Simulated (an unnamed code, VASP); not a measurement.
Be in VASP and in the unnamed code

```xyz
1
Lattice="0.0000 1.5948 1.5948 1.5948 0.0000 1.5948 1.5948 1.5948 0.0000" Properties=species:S:1:pos:R:3 pbc="T T T"
Be    0.0000    0.0000    0.0000
```

Alike in both runs: task relaxation of cell and atoms; functional RPBE; k mesh 17 × 17 × 17; occupations fermi-dirac, width 0.1 eV; no spin polarisation.

|  | VASP | unnamed code |
| --- | --- | --- |
| version | VASP 6.6.1 | unnamed code |
| potentials or method | VASP PAW PBE potentials, release 64 (Be) | plane waves (420 eV) with PAW, scalar-relativistic |
| plane-wave cutoff (eV) | 600 | 420 |
| valence electrons in the cell | 2 | 2 |

|  | VASP | unnamed code | unnamed code less VASP |
| --- | --- | --- | --- |
| relaxed volume (Å³/atom) | 8.10 | 8.10 | -0.005 |
| relaxed length of the cell vector where the two differ most in proportion (Å) | 2.254 | 2.254 | -0.0004 |

VASP's potentials were made for PBE, not for RPBE.

Run times:

- unnamed code: 1.7 s of wall time on 2 threads of an Arm Neoverse V1.

Each time is that of a single run on a shared host, so it is rough. The unnamed code's time covers its whole relaxation, of 4 steps. The unnamed code was a development build.
